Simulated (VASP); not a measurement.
# C18F in VASP: a series of runs, part 2 of 2

VASP 6.6.1. Earlier steps stand in the parts before.

## Step 3: Single point, PBE, collinear spin, zero start

Contents of INCAR:

```
PREC     = Accurate       # precision mode
ENCUT    = 520            # plane-wave cutoff, eV
EDIFF    = 1E-6           # SCF threshold, eV
ISMEAR   = 0              # smearing method
SIGMA    = 0.05           # smearing width, eV
LREAL    = F              # projectors in reciprocal space
LASPH    = T              # aspherical terms in the spheres
NELM     = 200            # most SCF steps
ALGO     = Normal         # electronic algorithm
ISIF     = 2              # what is computed and relaxed
LWAVE    = F              # write WAVECAR
LCHARG   = T              # write CHGCAR
ISPIN    = 2              # spin polarisation
MAGMOM   = 0 0 0 0 0 0 0 0 0 0 0 0 0 0 0 0 0 0 0 # initial moments
LORBIT   = 11             # projections on sites
GGA      = PE             # functional
LELF     = T              # ELF
LVHAR    = T            
NBANDS   = 58             # bands
GGA_COMPAT= F            
NELMDL   = -8
```

Contents of KPOINTS:

```
regular mesh
0
Gamma
  2 2 1
```

Contents of POSCAR:

```
C18F
1.0
    7.3980000000      0.0000000000      0.0000000000
   -3.6990000000      6.4068560000      0.0000000000
    0.0000000000      0.0000000000     13.0000000000
C F
18 1
Direct
    0.0058126364      0.0064922639      0.0725502308
    0.2277072530      0.1173931488      0.0734426923
    0.0057811197      0.3396544264      0.0725726923
    0.2276890039      0.4507099894      0.0734664615
    0.0064038017      0.6733901933      0.0727653846
    0.2281013285      0.7842515892      0.0722016154
    0.3392524595      0.0066341432      0.0726143077
    0.5612887190      0.1176296143      0.0726705385
    0.3385352656      0.3394782090      0.0781620000
    0.5616702257      0.4510057663      0.0784550000
    0.3392535622      0.6730351049      0.0726520000
    0.5612969614      0.7840070075      0.0726955385
    0.6724091906      0.0063798843      0.0722326923
    0.8941354366      0.1172422168      0.0727370000
    0.6727259743      0.3399339707      0.0736424615
    0.8946050564      0.4509611266      0.0726380000
    0.6727155380      0.6731212626      0.0736556154
    0.8945912653      0.7840176211      0.0726347692
    0.4508536996      0.3948763637      0.2359036154
```

Potentials or basis: VASP PAW PBE potentials, release 64 (C, F).

Command:

```
> cat potpaw_PBE.64/C/POTCAR potpaw_PBE.64/F/POTCAR > POTCAR
> mpirun -np 1 vasp_std > vasp.out
```

OUTCAR:

```text
PREC = Accurate
   ENCUT = 520
   EDIFF = 1E-6
   ISMEAR = 0
   LREAL = F
   LASPH = T
   NELM = 200
   ISIF = 2
   ISPIN = 2
   LORBIT = 11
   GGA = PE
   NELMDL = -8

 ion  position               nearest neighbor table
   1  0.006  0.006  0.073-   2 1.42  14 1.43  18 1.43
   2  0.228  0.117  0.073-   1 1.42   9 1.42   7 1.42
   3  0.006  0.340  0.073-   4 1.42  14 1.42  16 1.43
   4  0.228  0.451  0.073-   3 1.42   9 1.42  11 1.42
   5  0.006  0.673  0.073-   6 1.42  16 1.43  18 1.43
   6  0.228  0.784  0.072-   5 1.42  11 1.42   7 1.42
[... 10 lines left out ...]
  17  0.673  0.673  0.074-  18 1.42  12 1.42  10 1.42
  18  0.895  0.784  0.073-  17 1.42   5 1.43   1 1.43
  19  0.451  0.395  0.236-

  LATTYP: Found a hexagonal cell.
 ALAT       =     7.3980000000
 C/A-ratio  =     1.7572316842

  Lattice vectors:

 A1 = (   7.3980000000,   0.0000000000,   0.0000000000)
 A2 = (  -3.6990000000,   6.4068560000,   0.0000000000)
 A3 = (   0.0000000000,   0.0000000000,  13.0000000000)

Analysis of symmetry for initial positions (statically):
=====================================================================
 Subroutine PRICEL returns:
 Original cell was already a primitive cell.

 Routine SETGRP: Setting up the symmetry group for a
 hexagonal supercell.

 Subroutine GETGRP returns: Found  1 space group operations
 (whereof  1 operations were pure point group operations)
 out of a pool of 24 trial point group operations.

The static configuration has the point symmetry C_1 .

Analysis of symmetry for dynamics (positions and initial velocities):
=====================================================================
 Subroutine PRICEL returns:
 Original cell was already a primitive cell.

 Routine SETGRP: Setting up the symmetry group for a
 hexagonal supercell.
[... 195 lines left out ...]
      2     -22.1754      1.00000
      3     -19.7467      1.00000
      4     -19.7375      1.00000
      5     -19.7346      1.00000
      6     -19.7068      1.00000
[... 205 lines left out ...]
     50       3.6460      0.00000
     51       3.6747      0.00000
 Fermi energy:        -2.9404428222

 spin component 2

 k-point     1 :       0.0000    0.0000    0.0000
  band No.  band energies     occupation
      1     -22.8001      1.00000
      2     -22.1754      1.00000
      3     -19.7467      1.00000
      4     -19.7375      1.00000
      5     -19.7346      1.00000
      6     -19.7068      1.00000
[... 205 lines left out ...]
     50       3.6460      0.00000
     51       3.6747      0.00000
 [bands above 51 left out]

------------------------ aborting loop because EDIFF is reached ----------------------------------------

  FORCE on cell =-STRESS in cart. coord.  units (eV):
  Direction    XX          YY          ZZ          XY          YZ          ZX
  --------------------------------------------------------------------------------------
  -------------------------------------------------------------------------------------
  Total       -0.3892745     -0.2825990     -0.2283602     -0.0926114      0.0145420      0.0122051
  in kB       -1.0121944     -0.7348158     -0.5937838     -0.2408088      0.0378122      0.0317357
  external PRESSURE =      -0.7802646 kB  Pullay stress =       0.0000000 kB

 VOLUME and BASIS-vectors are now :
 -----------------------------------------------------------------------------
  energy-cutoff  :      520.00
  volume of cell :      616.17
      direct lattice vectors                 reciprocal lattice vectors
     7.398000000  0.000000000  0.000000000     0.135171668  0.078041398  0.000000000
    -3.699000000  6.406856000  0.000000000     0.000000000  0.156082796  0.000000000
     0.000000000  0.000000000 13.000000000     0.000000000  0.000000000  0.076923077

 POSITION                                       TOTAL-FORCE (eV/Angst)
 -----------------------------------------------------------------------------------
      0.01899      0.04159      0.94315        -0.000123      0.005047     -0.000119
      1.25034      0.75212      0.95475        -0.007713      0.006710      0.002561
     -1.21361      2.17612      0.94344         0.007125      0.008542     -0.001847
      0.01727      2.88763      0.95506         0.004980     -0.010216      0.004315
     -2.44350      4.31431      0.94595        -0.005299     -0.001244      0.000673
     -1.21345      5.02459      0.93862         0.003998      0.004092     -0.000016
[... 11 lines left out ...]
      3.71811      5.02309      0.94425         0.005959     -0.000389     -0.000158
      1.87477      2.52992      3.06675         0.005292      0.006742      0.003753
 -----------------------------------------------------------------------------------
    total drift:                                0.000077      0.000079      0.000717

  FREE ENERGIE OF THE ION-ELECTRON SYSTEM (eV)
  ---------------------------------------------------
  free  energy   TOTEN  =      -168.2119726452 eV

  energy  without entropy=     -168.2119726452  energy(sigma->0) =     -168.21197265

 total charge

# of ion       s       p       d       tot
------------------------------------------
    1        0.865   1.777   0.000   2.642
    2        0.864   1.782   0.000   2.646
    3        0.865   1.777   0.000   2.642
    4        0.864   1.782   0.000   2.646
    5        0.862   1.787   0.000   2.650
    6        0.864   1.782   0.000   2.646
[... 11 lines left out ...]
   18        0.865   1.777   0.000   2.642
   19        1.747   4.244   0.000   5.990
--------------------------------------------------
tot         17.304  36.232   0.000  53.535

 magnetization (x)

# of ion       s       p       d       tot
------------------------------------------
    1        0.000   0.000   0.000   0.000
    2        0.000   0.000   0.000   0.000
    3        0.000   0.000   0.000   0.000
    4        0.000   0.000   0.000   0.000
    5        0.000  -0.000   0.000  -0.000
    6       -0.000  -0.000   0.000  -0.000
[... 11 lines left out ...]
   18        0.000   0.000   0.000   0.000
   19        0.000  -0.000   0.000  -0.000
--------------------------------------------------
tot          0.000  -0.000   0.000   0.000
```

Wall time 26 min (1 thread of Intel Xeon 8259CL, shared host); peak memory 0.97 GiB.

Results:

```yaml
Free_energy: -168.2120 eV
Largest_force: 0.014 eV/Å
Net_moment: 0.00 μB per cell
Valence_electrons_inside_the_program's_atomic_spheres: C 2.64, 2.65, 2.62 (each value once); F 5.99
```

Forces in eV/Å, atoms in the order of the input:
```
C    0.000  0.005  0.000
C   -0.008  0.007  0.003
C    0.007  0.009 -0.002
C    0.005 -0.010  0.004
C   -0.005 -0.001  0.001
C    0.004  0.004  0.000
C   -0.001 -0.008  0.000
C   -0.005  0.002 -0.002
C    0.013  0.001 -0.003
C    0.002  0.001  0.004
C   -0.004 -0.005 -0.002
C   -0.008 -0.002 -0.002
C    0.006  0.001  0.000
C   -0.012 -0.007  0.000
C   -0.002 -0.002 -0.003
C    0.001 -0.005  0.000
C   -0.004  0.004 -0.002
C    0.006  0.000  0.000
F    0.005  0.007  0.004
```

Caveat: the k points lie up to 0.49 Å⁻¹ apart; there is no dipole correction, which matters where the two faces differ; no moment was typed at the start, so none could form.
